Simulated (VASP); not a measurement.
Here is a VASP 6.6.1 calculation.

File INCAR:

```
SYSTEM = MgS
  PREC = Accurate
  ENCUT = 840
  EDIFF = 1E-6
  ISMEAR = 0
  SIGMA = 0.5
  LREAL = .False.
  LASPH = .True.
  NELM = 120
  ALGO = Normal
  ISIF = 2
  LWAVE = .False.
  LCHARG = .True.
  GGA = PS
  LELF = .True.
  LVHAR = .True.
  NBANDS = 15
  GGA_COMPAT = .False.
```

The input KPOINTS:

```
regular mesh
0
Gamma
  6 6 6
  0 0 0
```

The input POSCAR:

```
MgS
1.0
    0.0000000000      2.8308768389      2.8308768389
    2.8308768389      0.0000000000      2.8308768389
    2.8308768389      2.8308768389      0.0000000000
Mg S
1 1
Direct
    0.0000000000      0.0000000000      0.0000000000
    0.2500000000      0.2500000000      0.2500000000
```

Potentials or basis: VASP PAW PBE potentials, release 64 (Mg_sv, S).

Launch:

```sh
$ cat potpaw_PBE.64/Mg_sv/POTCAR potpaw_PBE.64/S/POTCAR > POTCAR
$ mpirun -np 1 vasp_std > vasp.out
```

Task: What does it give for the band gap on the k mesh?

Result: 3.30 eV.

Task: Estimate the pressure.

Result: -0.3 GPa.

Caveat: so wide a smearing shifts energies and pressures; the structure was generated, so it needn't be the stable form of MgS; the PAW data sets were made with another functional, which shifts forces and pressure a little. A k mesh can miss the band edges.

Timing: the PBEsol single point behind this (2 atoms in its input) needed 22 s (wall time) on one MPI rank of Intel Xeon Platinum 8488C (Sapphire Rapids). The host was shared with other jobs, which can slow a run.
